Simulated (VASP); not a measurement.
A run of VASP 6.6.1:

INCAR

```
SYSTEM = GaGe
PREC = Accurate
ENCUT = 500
EDIFF = 1E-7
ISMEAR = -1
SIGMA = 0.1
LREAL = .FALSE.
LASPH = .TRUE.
NELM = 120
ALGO = Normal
ISIF = 3
LWAVE = .FALSE.
LCHARG = .FALSE.
GGA = PE
IBRION = 2
NSW = 60
EDIFFG = -0.03
PSTRESS = 50.0
GGA_COMPAT = .FALSE.
NELMIN = 4
```

Contents of KPOINTS:

```
regular mesh
0
G
  11 11 11
  0 0 0
```

Contents of POSCAR:

```
GaGe
1.0
    0.0000000000      2.7604770000      2.7604770000
    2.7604770000      0.0000000000      2.7604770000
    2.7604770000      2.7604770000      0.0000000000
Ge Ga
1 1
Direct
    0.0000000000      0.0000000000      0.0000000000
    0.2500000000      0.2500000000      0.2500000000
```

Potentials or basis: VASP PAW PBE potentials, release 64 (Ge_d, Ga_d).

Launch:

```sh
$ cat potpaw_PBE.64/Ge_d/POTCAR potpaw_PBE.64/Ga_d/POTCAR > POTCAR
$ mpirun -np 1 vasp_std > vasp.out
```

Hardware: 1 thread of Intel Xeon 8481C, on a shared host.

**Question.** How long does it take, and how much memory?

**Answer.** It took 100 s on 1 thread of Intel Xeon 8481C, with other jobs on the host, peak memory 0.19 GiB. Counts: scf iterations 32, k points 56, ion steps 3.
